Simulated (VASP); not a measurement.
Something may be wrong with this VASP 6.6.1 calculation of SnO2.

Contents of INCAR:

```
  GGA = RE
  LDIPOL = True
  IDIPOL = 3
  DIPOL = 0.5 0.5 0.500
  ISMEAR = -5
  SIGMA = 0.03
  LWAVE = False
  LCHARG = False
  NBANDS = 26
  PREC = Accurate
  LASPH = True
  LREAL = False
  ALGO = Normal
  EDIFF = 1E-6
  NELM = 65
  GGA_COMPAT = False
  ENCUT = 460
  EFERMI = MIDGAP
  NELMDL = -8
```

File KPOINTS:

```
Automatic mesh
0
Gamma
  1 1 1
  0 0 0
```

The input KPOINTS_OPT:

```
path GMKGALHA,LM,KH
12
line-mode
reciprocal
 0.0000000000  0.0000000000  0.0000000000  G
 0.5000000000  0.0000000000  0.0000000000  M

 0.5000000000  0.0000000000  0.0000000000  M
 0.3333333333 -0.3333333333  0.0000000000  K

 0.3333333333 -0.3333333333  0.0000000000  K
 0.0000000000  0.0000000000  0.0000000000  G

 0.0000000000  0.0000000000  0.0000000000  G
 0.0000000000  0.0000000000 -0.5000000000  A

 0.0000000000  0.0000000000 -0.5000000000  A
 0.5000000000  0.0000000000 -0.5000000000  L

 0.5000000000  0.0000000000 -0.5000000000  L
 0.3333333333 -0.3333333333 -0.5000000000  H

 0.3333333333 -0.3333333333 -0.5000000000  H
 0.0000000000  0.0000000000 -0.5000000000  A

 0.5000000000  0.0000000000 -0.5000000000  L
 0.5000000000  0.0000000000  0.0000000000  M

 0.3333333333 -0.3333333333  0.0000000000  K
 0.3333333333 -0.3333333333 -0.5000000000  H
```

Contents of POSCAR:

```
SnO2
1.0
    3.2341861505      0.0000000000      0.0000000000
    1.6170930752      2.8008873668      0.0000000000
    0.0000000000      0.0000000000     18.0307466749
O Sn
2 1
Direct
    0.0000000000      0.0000000000      0.4436865619
    0.6666666667      0.6666666667      0.5563134381
    0.3333333333      0.3333333333      0.5000000000
```

Potentials or basis: VASP PAW PBE potentials, release 64 (O, Sn_d).

Run with:

```sh
$ cat potpaw_PBE.64/O/POTCAR potpaw_PBE.64/Sn_d/POTCAR > POTCAR
$ mpirun -np 1 vasp_std > vasp.out
```

OUTCAR:

```text
GGA = RE
   ISMEAR = -5
   PREC = Accurate
   LASPH = True
   LREAL = False
   EDIFF = 1E-6
   NELM = 65
   ENCUT = 460
   EFERMI = MIDGAP
   NELMDL = -8

|       ---->  I REFUSE TO CONTINUE WITH THIS SICK JOB ... BYE!!! <----       |
|                                                                             |
 -----------------------------------------------------------------------------
```

On the terminal:

```text
POSCAR found type information on POSCAR O Sn
 POSCAR found :  2 types and       3 ions
[... 25 lines left out ...]

1
```

Task: Diagnose the run.

Result: The program refused the input. The input holds a flaw that was put in on purpose: tetrahedra on too few k points (ISMEAR = -5; KPAR = left out; k = 1 × 1 × 1).

A sound run on the same cell differs in these lines of the main input:
```diff
@@ -5 +5 @@
-  ISMEAR = -5
+  ISMEAR = 0
@@ -15 +15 @@
-  NELM = 65
+  NELM = 120
```
